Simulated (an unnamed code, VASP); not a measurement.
# One calculation of TaBiO, two programs

INCAR

```
SYSTEM = TaBiO
  PREC = Accurate
  ENCUT = 600
  EDIFF = 1E-6
  ISMEAR = 0
  SIGMA = 0.1
  LREAL = .False.
  LASPH = .True.
  NELM = 200
  ALGO = Normal
  ISIF = 2
  LWAVE = .False.
  LCHARG = .False.
  ISPIN = 2
  MAGMOM = 1 1 0 0 0 0
  LORBIT = 11
  LMAXMIX = 4
  GGA = PE
  NBANDS = 45
  GGA_COMPAT = .False.
```

File KPOINTS:

```
Automatic mesh
0
Gamma
  4 4 4
  0 0 0
```

POSCAR

```
TaBiO
1.0
    4.0971771200      0.0000000000      0.0000000000
    0.0000000000      4.0971771200      0.0000000000
    0.0000000000      0.0000000000      5.9306971700
Ta Bi O
2 2 2
Direct
    0.5000000000      0.5000000000      0.0000000000
    0.0000000000      0.0000000000      0.0000000000
    0.0000000000      0.5000000000      0.7164773000
    0.5000000000      0.0000000000      0.2835227000
    0.5000000000      0.5000000000      0.5000000000
    0.0000000000      0.0000000000      0.5000000000
```

Input for the unnamed code:

```yaml
crystal:
  lattice:
    - [4.09717712, 0.0, 0.0]
    - [0.0, 4.09717712, 0.0]
    - [0.0, 0.0, 5.93069717]
  atoms:
    - { symbol: Ta, position: [0.5, 0.5, 0.0], spin: 1.0 }
    - { symbol: Ta, position: [0.0, 0.0, 0.0], spin: 1.0 }
    - { symbol: Bi, position: [0.0, 0.5, 0.7164773] }
    - { symbol: Bi, position: [0.5, 0.0, 0.2835227] }
    - { symbol: O, position: [0.5, 0.5, 0.5] }
    - { symbol: O, position: [0.0, 0.0, 0.5] }
basis:
  ecutwfc: 420
kpoints:
  mp_grid: { grid: [4, 4, 4] }
hamiltonian:
  xc: pbe
scf:
  occupations: { method: gaussian, width: 0.1 }
  lower_state_search: "off"
output:
  forces: true
  stress: true
  eigenvalues: true
  populations: true
magnetization:
  spin_polarized: true
```

Change from the starting cell: species swapped into the BiOF type (P4/nmm, No. 129).

Alike in both runs: task single point; functional PBE; k mesh 4 × 4 × 4; occupations gaussian, width 0.1 eV; collinear spin.

|  | VASP | unnamed code |
| --- | --- | --- |
| version | VASP 6.6.1 | unnamed code |
| potentials or method | VASP PAW PBE potentials, release 64 (Ta_pv, Bi_d, O) | scalar-relativistic, plane waves, PAW |
| plane-wave cutoff (eV) | 600 | 420 |
| valence electrons in the cell | 64 | 68 |

VASP gave:

```
gap on the k mesh at the Fermi level (eV) : none
rms of the force components (eV/Å)        : 1.828
net moment per atom (μB)                  : 0.00
```

Problem. Estimate the unnamed code's values.

Solution. gap on the k mesh at the Fermi level (eV): none; rms of the force components (eV/Å): 1.830; net moment per atom (μB): 0.00.

Atom by atom the forces differ by 0.003 eV/Å (rms over components). A gap of «none» marks a metal or a gap that the smearing closes. With one functional, cell and mesh, what is left measures potentials, basis and numerics. VASP's potentials hold 64 valence electrons a cell and the unnamed code's 68, so a difference there can come from the potentials and not from the codes. The unnamed code's warnings: seeded moment not kept.

The k mesh is coarse, so the values compare programs but aren't converged. Neither program's run includes spin-orbit coupling.

How long it took:

|  | unnamed code | VASP |
| --- | --- | --- |
| wall time | 18 s | not given |
| run on | 1 thread | 1 core |
| processor | Arm Neoverse V1 | virtual AMD Turin |
| launch command | `dft run input.yaml --threads 1 --pin off --max-ram 2560MiB --backend cpu --events-out ev --progress --plain --runs-dir out` | `mpirun -np 1 vasp_std > vasp.out` |

Each run was timed once on a host shared with other jobs, which can slow it. A run may also have computed things that aren't shown. The unnamed code was a development build.
